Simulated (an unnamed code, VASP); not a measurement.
Two plane-wave programs on H5CN

INCAR

```
PREC = Accurate
ENCUT = 520
EDIFF = 1E-7
ISMEAR = 0
SIGMA = 0.005
LREAL = False
LASPH = True
NELM = 120
ALGO = Normal
ISIF = 2
LWAVE = False
LCHARG = False
GGA = PE
IBRION = 2
NSW = 100
EDIFFG = -0.01
ISYM = 0
GGA_COMPAT = False
NELMIN = 4
NELMDL = -8
```

The input KPOINTS:

```
regular mesh
0
Gamma
  1 1 1
```

File POSCAR:

```
H5CN
1.0
   14.0000000000      0.0000000000      0.0000000000
    0.0000000000     14.5000000000      0.0000000000
    0.0000000000      0.0000000000     15.0000000000
C N H
1 1 5
Direct
    0.4522980949      0.5040112812      0.4821206315
    0.5513179911      0.4905897483      0.4621759086
    0.4090050754      0.4535017078      0.4443814742
    0.4300042286      0.5762338151      0.4607252730
    0.4365662387      0.4951814369      0.5556185258
    0.5693228229      0.4237661849      0.4853355282
    0.5909949246      0.5370151197      0.5018640604
```

Input for the unnamed code:

```yaml
crystal:
  lattice:
    - [14.0, 0.0, 0.0]
    - [0.0, 14.5, 0.0]
    - [0.0, 0.0, 15.0]
  atoms:
    - { symbol: C, position: [0.4522980949, 0.5040112812, 0.4821206315] }
    - { symbol: "N", position: [0.5513179911, 0.4905897483, 0.4621759086] }
    - { symbol: H, position: [0.4090050754, 0.4535017078, 0.4443814742] }
    - { symbol: H, position: [0.4300042286, 0.5762338151, 0.460725273] }
    - { symbol: H, position: [0.4365662387, 0.4951814369, 0.5556185258] }
    - { symbol: H, position: [0.5693228229, 0.4237661849, 0.4853355282] }
    - { symbol: H, position: [0.5909949246, 0.5370151197, 0.5018640604] }
  symmetry: { detect: false }
basis:
  ecutwfc: 420
kpoints:
  mp_grid: { grid: [1, 1, 1] }
hamiltonian:
  xc: pbe
scf:
  occupations: { method: gaussian, width: 0.005 }
output:
  forces: true
  eigenvalues: true
relax:
  adjacent_minimum: "off"
  f_tol: 0.01
  max_steps: 120
```

Alike in both runs: task relaxation of the atoms; functional PBE; k mesh 1 × 1 × 1; occupations gaussian, width 0.005 eV; no spin polarisation.

```csv
,VASP,unnamed code
version,VASP 6.6.1,unnamed code
potentials or method,"VASP PAW PBE potentials, release 64 (C, N, H)","scalar-relativistic, plane waves, PAW"
plane-wave cutoff (eV),520,420
valence electrons in the cell,14,14
```

|  | VASP | unnamed code | unnamed code less VASP |
| --- | --- | --- | --- |
| gap on the k mesh at the Fermi level, each at its own relaxed structure (eV) | 4.75 | 4.78 | +0.026 |

Run times:

|  | unnamed code | VASP |
| --- | --- | --- |
| wall time | 15 s | not given |
| run on | 4 threads | 1 core |
| processor | Arm Neoverse V1 | Intel Xeon 8481C |
| launch command | `dft run input.yaml --threads 4 --pin off --max-ram 11264MiB --backend cpu --events-out ev --progress --plain --runs-dir out` | `mpirun -np 1 vasp_gam > vasp.out` |

Each time is that of a single run on a shared host, so it is rough. The unnamed code's time covers its whole relaxation, of 5 steps. The unnamed code was a development build.
